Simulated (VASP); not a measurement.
Input of a VASP 6.6.1 run:

File INCAR:

```
ALGO = Normal ; EDIFF = 1E-6
ENCUT = 520 ; GGA = PE
ISIF = 2 ; ISMEAR = 0
LASPH = T ; LCHARG = T
LELF = T ; LREAL = F
LVHAR = T ; LWAVE = F
NBANDS = 32 ; NELECT = 40.0
NELM = 100 ; PREC = Accurate
SIGMA = 0.05
```

KPOINTS

```
k-points
0
Gamma
  6 6 6
```

POSCAR

```
Al6N5
1.0
    1.6567491603      2.8695737211     -4.1874629538
    1.6567491603     -2.8695737211     -4.1874629538
   -3.3134983206      0.0000000000     -4.1874629538
Al N
6 5
Direct
    0.7500000000      0.0833333333      0.4166666667
    0.4166666667      0.7500000000      0.0833333333
    0.0833333333      0.4166666667      0.7500000000
    0.9166666667      0.5833333333      0.2500000000
    0.5833333333      0.2500000000      0.9166666667
    0.2500000000      0.9166666667      0.5833333333
    0.5833333333      0.9166666667      0.2500000000
    0.2500000000      0.5833333333      0.9166666667
    0.7500000000      0.4166666667      0.0833333333
    0.6041666667      0.1458333333      0.6875000000
    0.0833333333      0.7500000000      0.4166666667
```

Potentials or basis: VASP PAW PBE potentials, release 64 (Al, N).

Run with:

```console
$ cat potpaw_PBE.64/Al/POTCAR potpaw_PBE.64/N/POTCAR > POTCAR
$ mpirun -np 1 vasp_std > vasp.out
```

(1) Predict the largest force.

Results:

(1) 20.950 eV/Å.

Caveat: the cell carries a net charge on a neutralising background, which shifts energy and pressure; the cell differs from its parent crystal (atoms taken out, atom 10 moved 0.375 of the way to it and +0.000 Å across, host rigid).

The PBE single point behind this (11 atoms in its input) needed 3.6 min on one MPI rank of AMD EPYC 9R45 (Zen 5). The machine was shared with other jobs, which can slow a run.
